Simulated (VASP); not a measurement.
Write the native input for VASP 6.6.1 that does the following.

| Item | Value |
| --- | --- |
| Task | single point |
| Functional | PBEsol |
| Potentials or basis | VASP PAW PBE potentials, release 64 (Pt, C) |
| Cutoff | 520 eV |
| k mesh | 10 × 7 × 1 |
| Occupations | gaussian, width 0.1 eV |
| Spin | collinear spin |
| Starting moments | [0.0, 0.0, 0.0, 0.0, 2.0] μB |
| Dipole correction | yes |
| Further INCAR settings | ALGO = Normal; EDIFF = 1e-06; NBANDS = 34; NELMDL = -8 |

The structure of Pt4C lies in POSCAR:

```
Pt4C
1.0
    2.7704032196      0.0000000000      0.0000000000
    0.0000000000      3.9179418064      0.0000000000
    0.0000000000      0.0000000000     21.0969749094
Pt C
4 1
Direct
    0.5000000000      0.5000000000      0.1896006426
    0.0000000000      0.0000000000      0.2552594214
    0.5000000000      0.5000000000      0.3256256435
    0.0000000000      0.0000000000      0.3837979115
    0.0000000000      0.5000000000      0.5672365332
```

These files were run (other wordings do the same):

INCAR

```
SYSTEM = Pt4C
PREC = Accurate
ENCUT = 520
EDIFF = 1E-6
ISMEAR = 0
SIGMA = 0.1
LREAL = .False.
LASPH = .True.
NELM = 200
ALGO = Normal
ISIF = 2
LWAVE = .False.
LCHARG = .False.
ISPIN = 2
MAGMOM = 0 0 0 0 2
LORBIT = 11
LMAXMIX = 4
LDIPOL = .True.
IDIPOL = 3
DIPOL = 0.5 0.5 0.344
GGA = PS
NBANDS = 34
GGA_COMPAT = .False.
NELMDL = -8
```

KPOINTS

```
Automatic mesh
0
Gamma
  10 7 1
  0 0 0
```

Potentials or basis: VASP PAW PBE potentials, release 64 (Pt, C).

Command:

```sh
$ cat potpaw_PBE.64/Pt/POTCAR potpaw_PBE.64/C/POTCAR > POTCAR
$ mpirun -np 1 vasp_std > vasp.out
```

It gave:

| Property | Result |
| --- | --- |
| Largest force | 1.031 eV/Å |
| Net moment | 1.77 μB per cell |
| Site moments | Pt -0.01, -0.03, -0.05 (each value once); C +0.90 μB |
| Valence electrons inside the program's atomic spheres | Pt 9.00, 9.15, 9.20, 9.10; C 1.96 |

Caveat: the PAW data sets were made with another functional, which shifts forces and pressure a little.

Run time: 16 min on 1 thread of Intel(R) Xeon(R) Platinum 8259CL CPU @ 2.50GHz (Skylake/Cascade Lake), on a shared host, peak memory 0.58 GiB.
